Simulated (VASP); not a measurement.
## Cu: single point with LDA

Crystal: Cu.

```
CELL_PARAMETERS angstrom
-1.36065 1.36065 1.35779
1.36065 -1.36065 1.35779
1.36065 1.36065 -1.35779
ATOMIC_POSITIONS crystal
Cu 0.00000 0.00000 0.00000
```

This isn't the form of Cu at room conditions, which is fcc.

```
Program             : VASP 6.6.1
Task                : single point
Functional          : LDA
Potentials or basis : VASP PAW LDA potentials, release 64 (Cu)
Cutoff              : 520 eV
k mesh              : 24 × 24 × 24
Occupations         : gaussian, width 0.15 eV
Spin                : no spin polarisation
```

```json
{
  "Pressure": "20.0 GPa",
  "Band gap on the k mesh": "zero (an odd number of electrons rules out a gap without spin polarisation)"
}
```

Levels at points of the mesh, in eV from the Fermi level:
```csv
k point,band 3,band 4,band 5,band 6,band 7,band 8,band 9,band 10
"(0.00, 0.00, 0.00)",-3.75,-3.75,-2.46,-2.45,26.61,26.61,26.67,31.54
"(0.50, 0.00, 0.00)",-2.50,-2.30,-1.51,-1.03,5.25,18.78,19.46,23.41
"(0.50, 0.50, 0.00)",-2.51,-2.31,-1.51,-1.05,5.22,18.84,19.53,23.46
"(0.50, 0.50, 0.50)",-1.73,-1.73,-1.73,8.83,8.83,8.91,14.94,14.98
```

Wall time 60 s on 1 thread of Intel(R) Xeon(R) 6975P-C (Granite Rapids), with other jobs on the host, peak memory 0.22 GiB.

Caveat: the cell stands under pressure.
